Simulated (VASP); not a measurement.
# SrO (Cm) in VASP: single point with PBE

Aim: the single point of SrO with PBE.

All numbers are computed with VASP 6.6.1; they aren't measurements. Logs are shortened: lines on timing, memory, paths and dates and some standing lists are left out, and cuts for length are marked.

## (1) The cell of the first run

It takes space group Cm (No. 8, monoclinic). The conventional cell has a = 5.140 Å, b = 5.140 Å, c = 3.634 Å, α = 90.00°, β = 135.00°, γ = 90.00°. Sr (site symmetry m) has 6 O at 2.27 to 2.87 Å within 3.0 Å. O (site symmetry m) has 6 Sr at 2.27 to 2.87 Å within 3.0 Å.

## (2) Single point, PBE (atom 1 (Sr) moved by (-0.300, -0.150) A along x and y)

INCAR reads:

```
SYSTEM = SrO
PREC = Accurate
ENCUT = 600
EDIFF = 1E-6
ISMEAR = 0
SIGMA = 0.05
LREAL = .False.
LASPH = .True.
NELM = 120
ALGO = Normal
ISIF = 2
LWAVE = .False.
LCHARG = .True.
GGA = PE
LELF = .True.
LVHAR = .True.
NBANDS = 15
GGA_COMPAT = .False.
```

KPOINTS reads:

```
regular mesh
0
Gamma
  8 8 8
  0 0 0
```

POSCAR reads:

```
SrO
1.0
    0.0000000000      2.5698000000      2.5698000000
    2.5698000000      0.0000000000      2.5698000000
    2.5698000000      2.5698000000      0.0000000000
Sr O
1 1
Direct
    0.0291851506     -0.0291851506     -0.0875554518
    0.5000000000      0.5000000000      0.5000000000
```

Potentials or basis: VASP PAW PBE potentials, release 64 (Sr_sv, O).

Command:

```bash
$ cat potpaw_PBE.64/Sr_sv/POTCAR potpaw_PBE.64/O/POTCAR > POTCAR
$ mpirun -np 1 vasp_std > vasp.out
```

OUTCAR:

```text
SYSTEM = SrO
   PREC = Accurate
   ENCUT = 600
   EDIFF = 1E-6
   ISMEAR = 0
   LREAL = .False.
   LASPH = .True.
   NELM = 120
   ISIF = 2
   GGA = PE

 ion  position               nearest neighbor table
   1  0.029  0.971  0.912-   2 2.27   2 2.44   2 2.59   2 2.59   2 2.74   2 2.87
   2  0.500  0.500  0.500-   1 2.27   1 2.44   1 2.59   1 2.59   1 2.74   1 2.87

  LATTYP: Found a face centered cubic cell.
 ALAT       =     5.1396000000

  Lattice vectors:

 A1 = (   0.0000000000,   2.5698000000,   2.5698000000)
 A2 = (   2.5698000000,   0.0000000000,   2.5698000000)
 A3 = (   2.5698000000,   2.5698000000,   0.0000000000)

Analysis of symmetry for initial positions (statically):
=====================================================================
 Subroutine PRICEL returns:
 Original cell was already a primitive cell.

 Routine SETGRP: Setting up the symmetry group for a
 face centered cubic supercell.

 Subroutine GETGRP returns: Found  2 space group operations
 (whereof  2 operations were pure point group operations)
 out of a pool of 48 trial point group operations.

The static configuration has the point symmetry C_1h.

Analysis of symmetry for dynamics (positions and initial velocities):
=====================================================================
 Subroutine PRICEL returns:
 Original cell was already a primitive cell.

 Routine SETGRP: Setting up the symmetry group for a
 face centered cubic supercell.

 Subroutine GETGRP returns: Found  2 space group operations
 (whereof  2 operations were pure point group operations)
 out of a pool of 48 trial point group operations.

The dynamic configuration has the point symmetry C_1h.

 Subroutine INISYM returns: Found  2 space group operations
 (whereof  2 operations are pure point group operations),
 and found     1 'primitive' translations

----------------------------------------------------------------------------------------

                                     Primitive cell

  volume of cell :      33.9413

  direct lattice vectors                    reciprocal lattice vectors
     0.000000000  2.569800000  2.569800000    -0.194567671  0.194567671  0.194567671
     2.569800000  0.000000000  2.569800000     0.194567671 -0.194567671  0.194567671
     2.569800000  2.569800000  0.000000000     0.194567671  0.194567671 -0.194567671

  length of vectors
     3.634246013  3.634246013  3.634246013     0.337001091  0.337001091  0.337001091

  position of ions in fractional coordinates (direct lattice)
     0.029185151  0.970814849  0.912444548
     0.500000000  0.500000000  0.500000000

  ion indices of the primitive-cell ions
   primitive index   ion index
                 1           1
                 2           2

[... 88 lines left out ...]
   IALGO  =     38    algorithm
   IMIX   =      4    mixing-type and parameters
     AMIX     =   0.40;   BMIX     =  1.00
     AMIX_MAG =   1.60;   BMIX_MAG =  1.00
  volume/ion in A,a.u.               =      16.97       114.52
  Fermi-wavevector in a.u.,A,eV,Ry     =   1.274106  2.407711 22.086959  1.623346
  Thomas-Fermi vector in A             =   2.406892
   LORBIT       =      0    0 simple, 1 ext, 2 COOP (PROOUT), +10 PAW based schemes
   GGA     = PE    functional components
   LHFCALC =     F    Hartree Fock is set to
   AEXX    =    0.0000 exact exchange contribution
   IVDW    =     0    specifies the selected vdW correction
   LEPSILON=     F    determine dielectric tensor
   LRPA    =     F    only Hartree local field effects (RPA)
 non-spin polarized calculation
 Gauss-broadening in eV      SIGMA  =   0.05
  energy-cutoff  :      600.00
  volume of cell :       33.94
 maximum number of plane-waves:      1158
 NGX is ok and might be reduce to    30

 number of electron      15.9999997 magnetization

 Free energy of the ion-electron system (eV)
  ---------------------------------------------------
  ext. energy  EPLUGINS =         0.00000000
  ---------------------------------------------------
  free energy    TOTEN  =       -11.87865888 eV

  energy without entropy =      -11.87865888  energy(sigma->0) =      -11.87865888

 E-fermi :   1.8066     XC(G=0): -10.0031

 val. band max:        1.5596529343   @ k =  -0.3750   0.1250   0.5000
 cond. band min:       5.1220788176   @ k =   0.0000   0.5000   0.5000
 fundamental gap:      3.5624258833
 Fermi energy:         1.8066466651

 k-point     1 :       0.0000    0.0000    0.0000
  band No.  band energies     occupation
      1     -30.6395      2.00000
      2     -13.7422      2.00000
      3     -12.2858      2.00000
      4     -12.2766      2.00000
      5     -12.0434      2.00000
      6       1.3439      2.00000
      7       1.3575      2.00000
      8       1.4383      2.00000
      9       5.5748      0.00000
     10       7.9156      0.00000
     11       8.3418      0.00000
     12       8.3557      0.00000
     13      10.2076      0.00000
     14      10.6742      0.00000
[... 401 lines left out ...]
      2     -14.8108      2.00000
      3     -12.4984      2.00000
      4     -12.4236      2.00000
      5     -11.2189      2.00000
      6      -0.0069      2.00000
      7       0.7247      2.00000
      8       1.0950      2.00000
      9       7.2526      0.00000
     10       8.5724      0.00000
     11       9.6936      0.00000
     12      10.3391      0.00000
     13      12.3862      0.00000
     14      13.0249      0.00000
     15      17.5629      0.00000

 [... further k-points ...]

------------------------ aborting loop because EDIFF is reached ----------------------------------------

  FORCE on cell =-STRESS in cart. coord.  units (eV):
  Direction    XX          YY          ZZ          XY          YZ          ZX
  --------------------------------------------------------------------------------------
  -------------------------------------------------------------------------------------
  Total        2.7729529      1.0301429      0.4967744     -0.2174817      0.0000000      0.0000000
  in kB      130.8956166     48.6272942     23.4499443    -10.2660978      0.0000000      0.0000000
  external PRESSURE =      67.6576184 kB  Pullay stress =       0.0000000 kB

 VOLUME and BASIS-vectors are now :
 -----------------------------------------------------------------------------
  energy-cutoff  :      600.00
  volume of cell :       33.94
      direct lattice vectors                 reciprocal lattice vectors
     0.000000000  2.569800000  2.569800000    -0.194567671  0.194567671  0.194567671
     2.569800000  0.000000000  2.569800000     0.194567671 -0.194567671  0.194567671
     2.569800000  2.569800000  0.000000000     0.194567671  0.194567671 -0.194567671

 POSITION                                       TOTAL-FORCE (eV/Angst)
 -----------------------------------------------------------------------------------
      4.83960      2.41980      2.56980         1.139319      0.333583      0.000000
      2.56980      2.56980      2.56980        -1.139319     -0.333583      0.000000
 -----------------------------------------------------------------------------------
    total drift:                               -0.000152      0.000041     -0.000000

  FREE ENERGIE OF THE ION-ELECTRON SYSTEM (eV)
  ---------------------------------------------------
  free  energy   TOTEN  =       -11.8786588828 eV

  energy  without entropy=      -11.8786588828  energy(sigma->0) =      -11.87865888
```

OSZICAR:

```text
N       E                     dE             d eps       ncg     rms          rms(c)
DAV:   1     0.707169069385E+02    0.70717E+02   -0.86928E+03  4508   0.113E+03
DAV:   2    -0.102825377360E+02   -0.80999E+02   -0.74889E+02  6173   0.232E+02
DAV:   3    -0.141172779795E+02   -0.38347E+01   -0.38154E+01  6696   0.436E+01
DAV:   4    -0.141754937192E+02   -0.58216E-01   -0.58210E-01  5433   0.508E+00
DAV:   5    -0.141762913124E+02   -0.79759E-03   -0.79759E-03  6012   0.417E-01    0.192E+01
DAV:   6    -0.120240139529E+02    0.21523E+01   -0.70332E+00  4598   0.206E+01    0.208E+01
DAV:   7    -0.118848851153E+02    0.13913E+00   -0.33243E-01  5172   0.527E+00    0.118E+01
DAV:   8    -0.118757891623E+02    0.90960E-02   -0.11637E-01  5928   0.336E+00    0.746E-01
DAV:   9    -0.118778971178E+02   -0.21080E-02   -0.57033E-03  6364   0.517E-01    0.246E-01
DAV:  10    -0.118784925164E+02   -0.59540E-03   -0.47364E-04  4920   0.188E-01    0.640E-02
DAV:  11    -0.118786354569E+02   -0.14294E-03   -0.12225E-04  5130   0.823E-02    0.332E-02
DAV:  12    -0.118786595028E+02   -0.24046E-04   -0.28748E-05  4787   0.403E-02    0.151E-02
DAV:  13    -0.118786588828E+02    0.61998E-06   -0.85135E-07  4527   0.947E-03
   1 F= -.11878659E+02 E0= -.11878659E+02  d E =-.364285E-14
```

Wall time 52 s (1 thread of Intel Xeon Platinum 8488C (Sapphire Rapids), shared host); peak memory 0.24 GiB.

Results:

| Item | Value |
| --- | --- |
| Free energy | -11.8787 eV |
| Pressure | 6.8 GPa |
| Largest force | 1.187 eV/Å |
| Band gap on the k mesh | 3.56 eV (least direct gap 3.60 eV) |

Forces on the atoms (eV/Å):
```
Sr   1.139  0.334  0.000
O   -1.139 -0.334  0.000
```

Stress tensor (GPa, compression positive):
```
13.09 -1.03  0.00
-1.03  4.86  0.00
 0.00  0.00  2.34
```

Levels at points of the mesh, in eV from the valence-band top:
```tsv
k point	band 6	band 7	band 8	band 9	band 10	band 11
(0.00, 0.00, 0.00)	-0.22	-0.20	-0.12	4.02	6.36	6.78
(0.50, 0.00, 0.00)	-2.05	-1.01	-0.87	6.49	7.76	8.85
(0.00, 0.00, 0.50)	-2.06	-1.10	-1.04	6.52	8.43	9.00
(0.50, 0.50, 0.00)	-0.56	-0.40	-0.04	4.18	7.62	10.51
(0.00, 0.50, 0.50)	-0.20	-0.17	-0.03	3.56	7.50	9.98
(0.50, 0.00, 0.50)	-0.50	-0.35	0.00	4.03	7.63	10.29
```

Caveat: the cell differs from its parent crystal (atom 1 (Sr) moved by (-0.300, -0.150) A along x and y); the stress differs along the axes, from 2 to 13 GPa; forces of over 1 eV/Å act on the atoms, so gaps and moduli don't describe the material at rest.
